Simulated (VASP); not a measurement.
# Al2Cu (P4/mmm) in VASP: further runs

Runs on Al2Cu. Level: LDA. Tasks: single point, relaxation of cell and atoms.

Everything below comes from runs of VASP 6.6.1. Logs are shortened: lines on timing, memory, paths and dates and some standing lists are left out, and cuts for length are marked.

### Step 1. The cell of the first run

The structure is tetragonal, space group P4/mmm (No. 123). Conventional cell: a = 4.051 Å, b = 4.051 Å, c = 2.808 Å, α = 90.00°, β = 90.00°, γ = 90.00°. Al (site symmetry mmm) has 4 Cu at 2.46 Å and 6 Al at 2.81 to 2.86 Å within 3.3 Å. Cu (site symmetry 4/mmm) has 8 Al at 2.46 Å and 2 Cu at 2.81 Å within 3.3 Å.

### Step 2. Single point, LDA

File INCAR:

```
SYSTEM = Al2Cu
  ALGO = Fast
  EDIFF = 1E-6
  ENCUT = 520
  GGA = CA
  ISIF = 2
  ISMEAR = 0
  LASPH = .TRUE.
  LCHARG = .TRUE.
  LELF = .TRUE.
  LREAL = .FALSE.
  LVHAR = .TRUE.
  LWAVE = .FALSE.
  NBANDS = 16
  NELM = 100
  PREC = Accurate
  SIGMA = 0.1
```

File KPOINTS:

```
k-points
0
G
  14 14 20
  0 0 0
```

File POSCAR:

```
Al2Cu
1.0
    4.0513353974      0.0000000000      0.0000000000
    0.0000000000      4.0513353974      0.0000000000
    0.0000000000      0.0000000000      2.8081721725
Al Cu
2 1
Direct
    0.5000000000      0.0000000000      0.5000000000
    0.0000000000      0.5000000000      0.5000000000
    0.0000000000      0.0000000000      0.0000000000
```

Potentials or basis: VASP PAW LDA potentials, release 64 (Al, Cu).

On the command line:

```
$ cat potpaw_LDA.64/Al/POTCAR potpaw_LDA.64/Cu/POTCAR > POTCAR
$ mpirun -np 1 vasp_std > vasp.out
```

OUTCAR:

```text
SYSTEM = Al2Cu
   EDIFF = 1E-6
   ENCUT = 520
   GGA = CA
   ISIF = 2
   ISMEAR = 0
   LASPH = .TRUE.
   LREAL = .FALSE.
   NELM = 100
   PREC = Accurate

 ion  position               nearest neighbor table
   1  0.500  0.000  0.500-   3 2.46   3 2.46   3 2.46   3 2.46   2 2.86   2 2.86   2 2.86   2 2.86

   2  0.000  0.500  0.500-   3 2.46   3 2.46   3 2.46   3 2.46   1 2.86   1 2.86   1 2.86   1 2.86

   3  0.000  0.000  0.000-   1 2.46   2 2.46   1 2.46   2 2.46   2 2.46   2 2.46   1 2.46   1 2.46

  LATTYP: Found a simple tetragonal cell.
 ALAT       =     4.0513353974
 C/A-ratio  =     0.6931472952

  Lattice vectors:

 A1 = (   4.0513353974,   0.0000000000,   0.0000000000)
 A2 = (   0.0000000000,   4.0513353974,   0.0000000000)
 A3 = (   0.0000000000,   0.0000000000,   2.8081721725)

Analysis of symmetry for initial positions (statically):
=====================================================================
 Subroutine PRICEL returns:
 Original cell was already a primitive cell.

 Routine SETGRP: Setting up the symmetry group for a
 simple tetragonal supercell.

 Subroutine GETGRP returns: Found 16 space group operations
 (whereof 16 operations were pure point group operations)
 out of a pool of 16 trial point group operations.

The static configuration has the point symmetry D_4h.

Analysis of symmetry for dynamics (positions and initial velocities):
=====================================================================
 Subroutine PRICEL returns:
 Original cell was already a primitive cell.

 Routine SETGRP: Setting up the symmetry group for a
 simple tetragonal supercell.

 Subroutine GETGRP returns: Found 16 space group operations
 (whereof 16 operations were pure point group operations)
 out of a pool of 16 trial point group operations.

The dynamic configuration has the point symmetry D_4h.

 Subroutine INISYM returns: Found 16 space group operations
 (whereof 16 operations are pure point group operations),
 and found     1 'primitive' translations

----------------------------------------------------------------------------------------

                                     Primitive cell

  volume of cell :      46.0914

  direct lattice vectors                    reciprocal lattice vectors
     4.051335397  0.000000000  0.000000000     0.246832193  0.000000000  0.000000000
     0.000000000  4.051335397  0.000000000     0.000000000  0.246832193  0.000000000
     0.000000000  0.000000000  2.808172172     0.000000000  0.000000000  0.356103522

  length of vectors
     4.051335397  4.051335397  2.808172172     0.246832193  0.246832193  0.356103522

  position of ions in fractional coordinates (direct lattice)
     0.500000000  0.000000000  0.500000000
     0.000000000  0.500000000  0.500000000
     0.000000000  0.000000000  0.000000000

  ion indices of the primitive-cell ions
   primitive index   ion index
                 1           1
                 2           2
                 3           3

----------------------------------------------------------------------------------------

 KPOINTS: k-points

Automatic generation of k-mesh.
 Grid dimensions read from file:
 generate k-points for:   14   14   20

 Generating k-lattice:

  Cartesian coordinates                     Fractional coordinates (reciprocal lattice)
     0.017630871  0.000000000  0.000000000     0.071428571  0.000000000  0.000000000
     0.000000000  0.017630871  0.000000000     0.000000000  0.071428571  0.000000000
     0.000000000  0.000000000  0.017805176     0.000000000  0.000000000  0.050000000

  Length of vectors
     0.017630871  0.017630871  0.017805176

  Shift w.r.t. Gamma in fractional coordinates (k-lattice)
     0.000000000  0.000000000  0.000000000

 Subroutine IBZKPT returns following result:
 ===========================================

 Found    396 irreducible k-points:

 Following reciprocal coordinates:
            Coordinates               Weight
  0.000000  0.000000  0.000000      1.000000
  0.071429  0.000000  0.000000      4.000000
  0.142857  0.000000  0.000000      4.000000
  0.214286  0.000000  0.000000      4.000000
  0.285714  0.000000  0.000000      4.000000
  0.357143  0.000000  0.000000      4.000000
[... 16 lines left out ...]
  0.285714  0.214286  0.000000      8.000000
  0.357143  0.214286  0.000000      8.000000
 [... further k-points ...]
   k-points           NKPTS =    396   k-points in BZ     NKDIM =    396   number of bands    NBANDS=     16
   number of dos      NEDOS =    301   number of ions     NIONS =      3
   total plane-waves  NPLWV =  21600
   dimension x,y,z NGX =    30 NGY =   30 NGZ =   24
   dimension x,y,z NGXF=    60 NGYF=   60 NGZF=   48
   ions per type =               2   1
   NGX,Y,Z   is equivalent  to a cutoff of  12.31, 12.31, 14.21 a.u.
   NGXF,Y,Z  is equivalent  to a cutoff of  24.62, 24.62, 28.42 a.u.
 SYSTEM =  Al2Cu
   PREC   = accura    normal or accurate (medium, high low for compatibility)
   ISTART =      0    job   : 0-new  1-cont  2-samecut
   ICHARG =      2    charge: 1-file 2-atom 10-const
   ISPIN  =      1    spin polarized calculation?
   LNONCOLLINEAR =      F non collinear calculations
   LSORBIT =      F    spin-orbit coupling
   LASPH  =      T    aspherical Exc in radial PAW
   ENCUT  =  520.0 eV  38.22 Ry    6.18 a.u.   7.53  7.53  5.22*2*pi/ulx,y,z
   NELM   =    100;   NELMIN=  2; NELMDL= -5     # of ELM steps
   EDIFF  = 0.1E-05   stopping-criterion for ELM
   LREAL  =      F    real-space projection
   EDIFFG = 0.1E-04   stopping-criterion for IOM
   NSW    =      0    number of steps for IOM
   IBRION =     -1    ionic relax: 0-MD 1-quasi-New 2-CG
   NFREE  =      0    steps in history (QN), initial steepest desc. (CG)
   ISIF   =      2    stress and relaxation
   ISYM   =      2    0-nonsym 1-usesym 2-fastsym
   POTIM  = 0.5000    time-step for ionic-motion
   TEBEG  =    0.0;   TEEND  =   0.0 temperature during run
   PSTRESS=    0.0 pullay stress
   NELECT =      17.0000    total number of electrons
   NUPDOWN=      -1.0000    fix difference up-down
   EMIN   =  10.00;   EMAX   =-10.00  energy-range for DOS
   EFERMI =   0.00;   METHOD = LEGACY
   ISMEAR =     0;   SIGMA  =   0.10  broadening in eV -4-tet -1-fermi 0-gaus
   EFERMI_NEDOS =   21; number of points for ismear=-14 and -15
   IALGO  =     68    algorithm
   IMIX   =      4    mixing-type and parameters
     AMIX     =   0.40;   BMIX     =  1.00
     AMIX_MAG =   1.60;   BMIX_MAG =  1.00
  volume/ion in A,a.u.               =      15.36       103.68
  Fermi-wavevector in a.u.,A,eV,Ry     =   1.174044  2.218622 18.753994  1.378380
  Thomas-Fermi vector in A             =   2.310448
   LORBIT       =      0    0 simple, 1 ext, 2 COOP (PROOUT), +10 PAW based schemes
   GGA     = CA    functional components
   LHFCALC =     F    Hartree Fock is set to
   AEXX    =    0.0000 exact exchange contribution
   IVDW    =     0    specifies the selected vdW correction
   LEPSILON=     F    determine dielectric tensor
   LRPA    =     F    only Hartree local field effects (RPA)
 non-spin polarized calculation
 RMM-DIIS sequential band-by-band and
 Gauss-broadening in eV      SIGMA  =   0.10
  energy-cutoff  :      520.00
  volume of cell :       46.09
 maximum number of plane-waves:      1270
   NGX = 15   NGY = 15   NGZ = 11

 number of electron      17.0000002 magnetization

 Free energy of the ion-electron system (eV)
  ---------------------------------------------------
  ext. energy  EPLUGINS =         0.00000000
  ---------------------------------------------------
  free energy    TOTEN  =       -13.23056621 eV

  energy without entropy =      -13.22695179  energy(sigma->0) =      -13.22875900

 E-fermi :   7.5150     XC(G=0): -10.8159

 val. band max:        7.4842999750   @ k =   0.3571   0.1429   0.3000
 cond. band min:       7.5155088389   @ k =   0.4286   0.1429   0.1000
 fundamental gap:      0.0312088639
 Fermi energy:         7.5150358766

 k-point     1 :       0.0000    0.0000    0.0000
  band No.  band energies     occupation
      1      -3.3607      2.00000
      2       1.7770      2.00000
      3       2.2783      2.00000
      4       2.9961      2.00000
      5       3.2308      2.00000
      6       3.2308      2.00000
[... 8 lines left out ...]
     15      14.8882      0.00000
     16      20.6571      0.00000

 k-point     2 :       0.0714    0.0000    0.0000
  band No.  band energies     occupation
      1      -3.3167      2.00000
      2       1.7572      2.00000
      3       2.2686      2.00000
      4       2.9821      2.00000
      5       3.2294      2.00000
      6       3.2310      2.00000
[... 8 lines left out ...]
     15      15.4435      0.00000
     16      20.4581      0.00000

 k-point     3 :       0.1429    0.0000    0.0000
  band No.  band energies     occupation
      1      -3.1854      2.00000
      2       1.6700      2.00000
      3       2.2415      2.00000
      4       2.9451      2.00000
      5       3.2256      2.00000
      6       3.2317      2.00000
[... 8 lines left out ...]
     15      16.6522      0.00000
     16      19.9876      0.00000

 k-point     4 :       0.2143    0.0000    0.0000
  band No.  band energies     occupation
      1      -2.9702      2.00000
      2       1.4275      2.00000
      3       2.2115      2.00000
      4       2.8967      2.00000
      5       3.2200      2.00000
      6       3.2327      2.00000
[... 8 lines left out ...]
     15      17.9659      0.00000
     16      19.3645      0.00000
[... 324 lines left out ...]
 k-point    22 :       0.2143    0.2143    0.0000
  band No.  band energies     occupation
      1      -2.5780      2.00000
      2       1.4575      2.00000
      3       1.9931      2.00000
      4       2.7316      2.00000
      5       3.2217      2.00000
      6       3.2229      2.00000
[... 8 lines left out ...]
     15      18.6557      0.00000
     16      19.2890      0.00000

 k-point    23 :       0.2857    0.2143    0.0000
  band No.  band energies     occupation
      1      -2.2843      2.00000
      2       1.1950      2.00000
      3       1.9390      2.00000
      4       2.6699      2.00000
      5       3.2163      2.00000
      6       3.2236      2.00000
[... 8 lines left out ...]
     15      18.9017      0.00000
     16      19.2316      0.00000

 k-point    24 :       0.3571    0.2143    0.0000
  band No.  band energies     occupation
      1      -1.9298      2.00000
      2       0.6977      2.00000
      3       1.9985      2.00000
      4       2.6277      2.00000
      5       3.0445      2.00000
      6       3.2110      2.00000
[... 8 lines left out ...]
     15      18.3532      0.00000
     16      19.8062      0.00000

 [... further k-points ...]

------------------------ aborting loop because EDIFF is reached ----------------------------------------

  FORCE on cell =-STRESS in cart. coord.  units (eV):
  Direction    XX          YY          ZZ          XY          YZ          ZX
  --------------------------------------------------------------------------------------
  -------------------------------------------------------------------------------------
  Total       -0.0228202     -0.0228202     -0.0249186      0.0000000      0.0000000      0.0000000
  in kB       -0.7932504     -0.7932504     -0.8661933      0.0000000      0.0000000      0.0000000
  external PRESSURE =      -0.8175647 kB  Pullay stress =       0.0000000 kB

 VOLUME and BASIS-vectors are now :
 -----------------------------------------------------------------------------
  energy-cutoff  :      520.00
  volume of cell :       46.09
      direct lattice vectors                 reciprocal lattice vectors
     4.051335397  0.000000000  0.000000000     0.246832193  0.000000000  0.000000000
     0.000000000  4.051335397  0.000000000     0.000000000  0.246832193  0.000000000
     0.000000000  0.000000000  2.808172172     0.000000000  0.000000000  0.356103522

 POSITION                                       TOTAL-FORCE (eV/Angst)
 -----------------------------------------------------------------------------------
      2.02567      0.00000      1.40409         0.000000      0.000000      0.000000
      0.00000      2.02567      1.40409         0.000000      0.000000      0.000000
      0.00000      0.00000      0.00000         0.000000      0.000000      0.000000
 -----------------------------------------------------------------------------------
    total drift:                               -0.000000     -0.000000     -0.000000

  FREE ENERGIE OF THE ION-ELECTRON SYSTEM (eV)
  ---------------------------------------------------
  free  energy   TOTEN  =       -13.2305662149 eV

  energy  without entropy=      -13.2269517855  energy(sigma->0) =      -13.22875900
```

It took 11 min on 1 thread of Intel Xeon 8259CL, shared host; peak memory 0.34 GiB.

What came out:

| Property | Result |
| --- | --- |
| Free energy | -13.2306 eV |
| Pressure | -0.1 GPa |
| Band gap on the k mesh | zero (an odd number of electrons rules out a gap without spin polarisation) |

(Continued in part 2 of 2.)

The gap in the log of VASP goes by the Fermi energy; the results here count the filled bands.